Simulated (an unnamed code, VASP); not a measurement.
# Two plane-wave programs on MgTe

```
CELL_PARAMETERS angstrom
7.38507 0.00000 0.00000
0.00000 7.86493 0.00000
0.00000 0.00000 25.35205
ATOMIC_POSITIONS crystal
Mg 0.96113 0.60892 0.29841
Mg 0.46113 0.39108 0.29841
Mg 0.01185 0.16947 0.36087
Mg 0.51185 0.83053 0.36087
Mg 0.01215 0.66843 0.45793
Mg 0.51215 0.33157 0.45793
Mg 0.01215 0.16843 0.54207
Mg 0.51215 0.83157 0.54207
Mg 0.01186 0.66948 0.63913
Mg 0.51186 0.33052 0.63913
Mg 0.96113 0.10892 0.70159
Mg 0.46113 0.89108 0.70159
Te 0.61797 0.68713 0.26673
Te 0.11797 0.31287 0.26673
Te 0.63094 0.16875 0.36691
Te 0.13094 0.83125 0.36691
Te 0.63496 0.66661 0.45235
Te 0.13496 0.33339 0.45235
Te 0.63496 0.16661 0.54765
Te 0.13496 0.83339 0.54765
Te 0.63094 0.66874 0.63309
Te 0.13094 0.33126 0.63309
Te 0.61797 0.18713 0.73327
Te 0.11797 0.81287 0.73327
```

Alike in both runs: functional PBE; dispersion D3(BJ); k mesh 3 × 3 × 1; occupations gaussian, width 0.03 eV; no spin polarisation.

The unnamed code relaxed the structure, and its values are those at the end. VASP's run is a single point on that final structure, the one shown.

|  | VASP | unnamed code |
| --- | --- | --- |
| version | VASP 6.6.1 | unnamed code |
| potentials or method | VASP PAW PBE potentials, release 64 (Mg, Te), cutoff 520 eV | scalar-relativistic, plane waves, PAW |
| valence electrons in the cell | 96 | 312 |

The unnamed code gave:

| Item | Value |
| --- | --- |
| gap on the k mesh at the Fermi level (eV) | 2.69 |
| least direct gap on the mesh (eV) | 2.69 |
| rms of the force components (eV/Å) | 0.020 |

Problem. Which values does VASP return?

Solution. gap on the k mesh at the Fermi level (eV): 2.68; least direct gap on the mesh (eV): 2.68; rms of the force components (eV/Å): 0.019.

VASP's potentials hold 96 valence electrons a cell and the unnamed code's 312, so a difference there can come from the potentials and not from the codes.

Neither program's run includes spin-orbit coupling.

Run times:

|  | unnamed code | VASP |
| --- | --- | --- |
| wall time | 7.6 s | not given |
| run on | 2 threads | 1 core |
| processor | AMD EPYC 7R13 (Zen 3) | Intel Xeon 8259CL |
| GPUs | 1 NVIDIA H100 GPU | none |
| launch command | not recorded | `mpirun -np 1 vasp_std > vasp.out` |

Each time is that of a single run on a host shared with other jobs, which can slow it. The unnamed code's time covers its whole relaxation, of 5 steps. The unnamed code was a development build. These times show the scale of the cost.
